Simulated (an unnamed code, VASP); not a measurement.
## Ge in VASP and in the unnamed code

INCAR

```
SYSTEM = Ge
PREC     = Accurate       ! precision mode
ENCUT    = 520            ! plane-wave cutoff, eV
EDIFF    = 1E-6           ! SCF threshold, eV
ISMEAR   = -1             ! smearing method
SIGMA    = 0.02           ! smearing width, eV
LREAL    = .False.        ! projectors in reciprocal space
LASPH    = .True.         ! aspherical terms in the spheres
NELM     = 100            ! most SCF steps
ALGO     = Normal         ! electronic algorithm
ISIF     = 2              ! what is computed and relaxed
LWAVE    = .False.        ! write WAVECAR
LCHARG   = .False.        ! write CHGCAR
LDIPOL   = .True.       
IDIPOL   = 3            
DIPOL    = 0.5 0.5 0.500
GGA      = PS             ! functional
NBANDS   = 36             ! bands
```

KPOINTS

```
regular mesh
0
Gamma
  9 9 1
  0 0 0
```

Contents of POSCAR:

```
Ge
1.0
    4.0132784969      0.0000000000      0.0000000000
   -2.0066392484      3.4756011308      0.0000000000
    0.0000000000      0.0000000000     20.0960000000
Ge
4
Direct
    0.1666666665      0.3333333335      0.3980882958
    0.5000000005      0.9999999995      0.4388529777
    0.5000000005      0.9999999995      0.5611470227
    0.8333333335      0.6666666665      0.6019117042
```

Input for the unnamed code:

```yaml
crystal:
  lattice:
    - [4.0132784969, 0.0, 0.0]
    - [-2.0066392484, 3.4756011308, 0.0]
    - [0.0, 0.0, 20.096]
  atoms:
    - { symbol: Ge, position: [0.1666666665, 0.3333333335, 0.3980882958] }
    - { symbol: Ge, position: [0.5000000005, 0.9999999995, 0.4388529777] }
    - { symbol: Ge, position: [0.5000000005, 0.9999999995, 0.5611470227] }
    - { symbol: Ge, position: [0.8333333335, 0.6666666665, 0.6019117042] }
kpoints:
  mp_grid: { grid: [9, 9, 1] }
scf:
  occupations: { method: fermi_dirac, width: 0.02 }
hamiltonian:
  xc: pbesol
  pseudopotentials: { kind: all_electron, lapw: { basis_error: 0.001 } }
output:
  forces: true
  stress: true
  eigenvalues: true
  populations: true
  dos: { projected: true, de: 0.2, e_range: [-14, 8] }
efield:
  axis: 3
  amplitude: 0
  dipole_correction: true
```

Alike in both runs: task single point; functional PBEsol; k mesh 9 × 9 × 1; occupations fermi-dirac, width 0.02 eV; no spin polarisation.

|  | VASP | unnamed code |
| --- | --- | --- |
| version | VASP 6.6.1 | unnamed code |
| potentials or method | VASP PAW PBE potentials, release 64 (Ge_d), cutoff 520 eV | all-electron LAPW, scalar-relativistic |

|  | VASP | unnamed code | unnamed code less VASP |
| --- | --- | --- | --- |
| rms of the force components (eV/Å) | 0.346 | 0.344 | -0.0024 |

VASP's potentials were made for PBE, not for PBEsol. Atom by atom the forces differ by 0.002 eV/Å (rms over components). The unnamed code ran all-electron here, and VASP with PAW potentials.

How long it took:

|  | VASP | unnamed code |
| --- | --- | --- |
| wall time | not given | 56 s |
| run on | 1 core | 1 thread |
| processor | Intel Xeon 8259CL | Intel Xeon 6975P-C (Granite Rapids) |
| launch command | `mpirun -np 1 vasp_std > vasp.out` | `dft run input.yaml --threads 1 --pin off --max-ram 3584MiB --backend cpu --events-out ev --progress --plain --runs-dir out` |

Each time is that of a single run on a shared host, so it is rough. A run may also have computed things that aren't shown. The unnamed code was a development build.
